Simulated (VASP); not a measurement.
# SnO (rocksalt type) (Fm-3m) in VASP: notebook

SnO (rocksalt type) is run at these levels: PBE; tasks: electric field gradients, density of states.

Everything below comes from runs of VASP 6.6.1. Logs are shortened: lines on timing, memory, paths and dates and some standing lists are left out, and cuts for length are marked.

## (1) The cell of the first run

Symmetry: Fm-3m, No. 225, cubic system. The conventional cell has a = 5.202 Å, b = 5.202 Å, c = 5.202 Å, α = 90.00°, β = 90.00°, γ = 90.00°. Sn (site symmetry m-3m) has 6 O at 2.60 Å within 3.4 Å. O (site symmetry m-3m) has 6 Sn at 2.60 Å within 3.4 Å.

## (2) Electric field gradients, PBE (volume scaled by 1.05)

Input file INCAR:

```
PREC     = Accurate       # precision mode
ENCUT    = 520            # plane-wave cutoff, eV
EDIFF    = 1E-8           # SCF threshold, eV
ISMEAR   = -1             # smearing method
SIGMA    = 0.03           # smearing width, eV
LREAL    = False          # projectors in reciprocal space
LASPH    = True           # aspherical terms in the spheres
NELM     = 60             # most SCF steps
ALGO     = Normal         # electronic algorithm
ISIF     = 2              # what is computed and relaxed
LWAVE    = False          # write WAVECAR
LCHARG   = False          # write CHGCAR
GGA      = PE             # functional
LEFG     = True         
NBANDS   = 17             # bands
```

Input file KPOINTS:

```
regular mesh
0
Gamma
  14 14 14
```

Input file POSCAR:

```
SnO
1.0
    0.0000000000      2.6009402579      2.6009402579
    2.6009402579      0.0000000000      2.6009402579
    2.6009402579      2.6009402579      0.0000000000
Sn O
1 1
Direct
    0.0000000000      0.0000000000      0.0000000000
    0.5000000000      0.5000000000      0.5000000000
```

Potentials or basis: VASP PAW PBE potentials, release 64 (Sn_d, O).

Started as:

```sh
cat potpaw_PBE.64/Sn_d/POTCAR potpaw_PBE.64/O/POTCAR > POTCAR
mpirun -np 1 vasp_std > vasp.out
```

OUTCAR:

```text
PREC = Accurate
   ENCUT = 520
   EDIFF = 1E-8
   ISMEAR = -1
   LREAL = False
   LASPH = True
   NELM = 60
   ISIF = 2
   GGA = PE

 ion  position               nearest neighbor table
   1  0.000  0.000  0.000-   2 2.60   2 2.60   2 2.60   2 2.60   2 2.60   2 2.60
   2  0.500  0.500  0.500-   1 2.60   1 2.60   1 2.60   1 2.60   1 2.60   1 2.60

  LATTYP: Found a face centered cubic cell.
 ALAT       =     5.2018805158

  Lattice vectors:

 A1 = (   0.0000000000,   2.6009402579,   2.6009402579)
 A2 = (   2.6009402579,   0.0000000000,   2.6009402579)
 A3 = (   2.6009402579,   2.6009402579,   0.0000000000)

Analysis of symmetry for initial positions (statically):
=====================================================================
 Subroutine PRICEL returns:
 Original cell was already a primitive cell.

 Routine SETGRP: Setting up the symmetry group for a
 face centered cubic supercell.

 Subroutine GETGRP returns: Found 48 space group operations
 (whereof 48 operations were pure point group operations)
 out of a pool of 48 trial point group operations.

The static configuration has the point symmetry O_h .

Analysis of symmetry for dynamics (positions and initial velocities):
=====================================================================
 Subroutine PRICEL returns:
 Original cell was already a primitive cell.

 Routine SETGRP: Setting up the symmetry group for a
 face centered cubic supercell.

 Subroutine GETGRP returns: Found 48 space group operations
 (whereof 48 operations were pure point group operations)
 out of a pool of 48 trial point group operations.

The dynamic configuration has the point symmetry O_h .

 Subroutine INISYM returns: Found 48 space group operations
 (whereof 48 operations are pure point group operations),
 and found     1 'primitive' translations

----------------------------------------------------------------------------------------

                                     Primitive cell

  volume of cell :      35.1902

  direct lattice vectors                    reciprocal lattice vectors
     0.000000000  2.600940258  2.600940258    -0.192238172  0.192238172  0.192238172
     2.600940258  0.000000000  2.600940258     0.192238172 -0.192238172  0.192238172
     2.600940258  2.600940258  0.000000000     0.192238172  0.192238172 -0.192238172

  length of vectors
     3.678284988  3.678284988  3.678284988     0.332966281  0.332966281  0.332966281

  position of ions in fractional coordinates (direct lattice)
     0.000000000  0.000000000  0.000000000
     0.500000000  0.500000000  0.500000000

  ion indices of the primitive-cell ions
   primitive index   ion index
                 1           1
                 2           2

----------------------------------------------------------------------------------------

 KPOINTS: regular mesh

Automatic generation of k-mesh.
 Grid dimensions read from file:
 generate k-points for:   14   14   14

 Generating k-lattice:

  Cartesian coordinates                     Fractional coordinates (reciprocal lattice)
    -0.013731298  0.013731298  0.013731298     0.071428571  0.000000000  0.000000000
     0.013731298 -0.013731298  0.013731298     0.000000000  0.071428571  0.000000000
     0.013731298  0.013731298 -0.013731298     0.000000000  0.000000000  0.071428571

  Length of vectors
     0.023783306  0.023783306  0.023783306

  Shift w.r.t. Gamma in fractional coordinates (k-lattice)
     0.000000000  0.000000000  0.000000000

 Subroutine IBZKPT returns following result:
 ===========================================

 Found    104 irreducible k-points:

 Following reciprocal coordinates:
            Coordinates               Weight
  0.000000  0.000000  0.000000      1.000000
  0.071429  0.000000  0.000000      8.000000
  0.142857  0.000000  0.000000      8.000000
  0.214286  0.000000  0.000000      8.000000
  0.285714  0.000000  0.000000      8.000000
  0.357143  0.000000  0.000000      8.000000
[... 16 lines left out ...]
  0.214286  0.142857  0.000000     24.000000
  0.285714  0.142857  0.000000     24.000000
 [... further k-points ...]
   k-points           NKPTS =    104   k-points in BZ     NKDIM =    104   number of bands    NBANDS=     17
   number of dos      NEDOS =    301   number of ions     NIONS =      2
   total plane-waves  NPLWV =  21952
   dimension x,y,z NGX =    28 NGY =   28 NGZ =   28
   dimension x,y,z NGXF=    56 NGYF=   56 NGZF=   56
   ions per type =               1   1
   NGX,Y,Z   is equivalent  to a cutoff of  12.66, 12.66, 12.66 a.u.
   NGXF,Y,Z  is equivalent  to a cutoff of  25.31, 25.31, 25.31 a.u.
 SYSTEM =  unknown system
   PREC   = accura    normal or accurate (medium, high low for compatibility)
   ISTART =      0    job   : 0-new  1-cont  2-samecut
   ICHARG =      2    charge: 1-file 2-atom 10-const
   ISPIN  =      1    spin polarized calculation?
   LNONCOLLINEAR =      F non collinear calculations
   LSORBIT =      F    spin-orbit coupling
   LASPH  =      T    aspherical Exc in radial PAW
   ENCUT  =  520.0 eV  38.22 Ry    6.18 a.u.   6.84  6.84  6.84*2*pi/ulx,y,z
   NELM   =     60;   NELMIN=  2; NELMDL= -5     # of ELM steps
   EDIFF  = 0.1E-07   stopping-criterion for ELM
   LREAL  =      F    real-space projection
   EDIFFG = 0.1E-06   stopping-criterion for IOM
   NSW    =      0    number of steps for IOM
   IBRION =     -1    ionic relax: 0-MD 1-quasi-New 2-CG
   NFREE  =      0    steps in history (QN), initial steepest desc. (CG)
   ISIF   =      2    stress and relaxation
   ISYM   =      2    0-nonsym 1-usesym 2-fastsym
   POTIM  = 0.5000    time-step for ionic-motion
   TEBEG  =    0.0;   TEEND  =   0.0 temperature during run
   PSTRESS=    0.0 pullay stress
   NELECT =      20.0000    total number of electrons
   NUPDOWN=      -1.0000    fix difference up-down
   EMIN   =  10.00;   EMAX   =-10.00  energy-range for DOS
   EFERMI =   0.00;   METHOD = LEGACY
   ISMEAR =    -1;   SIGMA  =   0.03  broadening in eV -4-tet -1-fermi 0-gaus
   EFERMI_NEDOS =   21; number of points for ismear=-14 and -15
   IALGO  =     38    algorithm
   IMIX   =      4    mixing-type and parameters
     AMIX     =   0.40;   BMIX     =  1.00
     AMIX_MAG =   1.60;   BMIX_MAG =  1.00
  volume/ion in A,a.u.               =      17.60       118.74
  Fermi-wavevector in a.u.,A,eV,Ry     =   1.356057  2.562575 25.019607  1.838889
  Thomas-Fermi vector in A             =   2.483092
   LORBIT       =      0    0 simple, 1 ext, 2 COOP (PROOUT), +10 PAW based schemes
   GGA     = PE    functional components
   LHFCALC =     F    Hartree Fock is set to
   AEXX    =    0.0000 exact exchange contribution
   IVDW    =     0    specifies the selected vdW correction
   LEPSILON=     F    determine dielectric tensor
   LRPA    =     F    only Hartree local field effects (RPA)
 non-spin polarized calculation
  energy-cutoff  :      520.00
  volume of cell :       35.19
 maximum number of plane-waves:       961
   NGX = 13   NGY = 13   NGZ = 13

 number of electron      20.0000008 magnetization

 Free energy of the ion-electron system (eV)
  ---------------------------------------------------
  ext. energy  EPLUGINS =         0.00000000
  ---------------------------------------------------
  free energy    TOTEN  =       -10.45342072 eV

  energy without entropy =      -10.45268254  energy(sigma->0) =      -10.45305163

 E-fermi :   6.9447     XC(G=0): -10.4580

 val. band max:        6.9281887046   @ k =  -0.4286   0.1429   0.0714
 cond. band min:       6.9598247946   @ k =  -0.4286   0.1429   0.0714
 fundamental gap:      0.0316360900
 Fermi energy:         6.9447108467

 k-point     1 :       0.0000    0.0000    0.0000
  band No.  band energies     occupation
      1     -14.6304      2.00000
      2     -14.6304      2.00000
      3     -14.6304      2.00000
      4     -14.5712      2.00000
      5     -14.5712      2.00000
      6     -11.2409      2.00000
[... 9 lines left out ...]
     16      16.7956      0.00000
     17      17.2654      0.00000

 k-point     2 :       0.0714    0.0000    0.0000
  band No.  band energies     occupation
      1     -14.6301      2.00000
      2     -14.6285      2.00000
      3     -14.6285      2.00000
      4     -14.5717      2.00000
      5     -14.5717      2.00000
      6     -11.2171      2.00000
[... 9 lines left out ...]
     16      16.9983      0.00000
     17      18.5118      0.00000
[... 421 lines left out ...]
 k-point    24 :       0.2857    0.1429    0.0000
  band No.  band energies     occupation
      1     -14.6372      2.00000
      2     -14.6133      2.00000
      3     -14.6056      2.00000
      4     -14.5961      2.00000
      5     -14.5590      2.00000
      6     -10.9230      2.00000
[... 9 lines left out ...]
     16      20.1180      0.00000
     17      22.3142      0.00000

 [... further k-points ...]
[... 5 lines left out ...]
  --------------------------------------------------------------------------------------
  -------------------------------------------------------------------------------------
  Total       -0.8705028     -0.8705028     -0.8705028     -0.0000000     -0.0000000      0.0000000
  in kB      -39.6332426    -39.6332426    -39.6332426     -0.0000000     -0.0000000      0.0000000
  external PRESSURE =     -39.6332426 kB  Pullay stress =       0.0000000 kB

 VOLUME and BASIS-vectors are now :
 -----------------------------------------------------------------------------
  energy-cutoff  :      520.00
  volume of cell :       35.19
      direct lattice vectors                 reciprocal lattice vectors
     0.000000000  2.600940258  2.600940258    -0.192238172  0.192238172  0.192238172
     2.600940258  0.000000000  2.600940258     0.192238172 -0.192238172  0.192238172
     2.600940258  2.600940258  0.000000000     0.192238172  0.192238172 -0.192238172

 POSITION                                       TOTAL-FORCE (eV/Angst)
 -----------------------------------------------------------------------------------
      0.00000      0.00000      0.00000         0.000000     -0.000000      0.000000
      2.60094      2.60094      2.60094        -0.000000      0.000000     -0.000000
 -----------------------------------------------------------------------------------
    total drift:                                0.000000      0.000000      0.000000

  FREE ENERGIE OF THE ION-ELECTRON SYSTEM (eV)
  ---------------------------------------------------
  free  energy   TOTEN  =       -10.4534207170 eV

  energy  without entropy=      -10.4526825437  energy(sigma->0) =      -10.45305163

 Electric field gradients (V/A^2)
---------------------------------------------------------------------
 ion       V_xx      V_yy      V_zz      V_xy      V_xz      V_yz
---------------------------------------------------------------------
   1       0.000    -0.000    -0.000     0.002     0.002     0.002
   2      -0.000    -0.000     0.000     0.000     0.000     0.000
---------------------------------------------------------------------

 Electric field gradients after diagonalization (V/A^2)
 (convention: |V_zz| > |V_xx| > |V_yy|)
----------------------------------------------------------------------
 ion       V_xx      V_yy      V_zz     asymmetry (V_yy - V_xx)/ V_zz
----------------------------------------------------------------------
   1      -0.002    -0.002     0.004       0.000
   2      -0.000    -0.000     0.001       0.000
----------------------------------------------------------------------

           NMR quadrupolar parameters

 Cq : quadrupolar parameter    Cq=e*Q*V_zz/h
 eta: asymmetry parameters     (V_yy - V_xx)/ V_zz
 Q  : nuclear electric quadrupole moment in mb (millibarn)
----------------------------------------------------------------------
 ion       Cq(MHz)       eta       Q (mb)
----------------------------------------------------------------------
   1       0.000       0.000       1.000
   2       0.000       0.000       1.000
----------------------------------------------------------------------
```

Run time: 61 s. Hardware: 1 thread of Intel Xeon 6975P-C (Granite Rapids), shared host; peak memory 0.19 GiB.

What came out:

```yaml
Free_energy: -10.4534 eV
Pressure: -4.0 GPa
Band_gap_on_the_k_mesh: 0.03 eV, direct
```

Levels at points of the mesh, in eV from the valence-band top:
```tsv
k point	band 8	band 9	band 10	band 11	band 12	band 13
(0.00, 0.00, 0.00)	-2.98	-2.98	-2.98	7.11	7.11	7.11
(0.50, 0.00, 0.00)	-2.81	-2.81	-0.73	0.49	4.09	4.09
(0.50, 0.50, 0.00)	-4.81	-4.00	-4.00	3.36	5.20	5.43
```

Caveat: without QUAD_EFG the Cq values of the log hold for a quadrupole moment of 1 mb, not for the nuclei; spin-orbit coupling is left out, which moves the levels of the heavy elements. A k mesh can miss the band edges.

(Continued in part 2 of 2.)
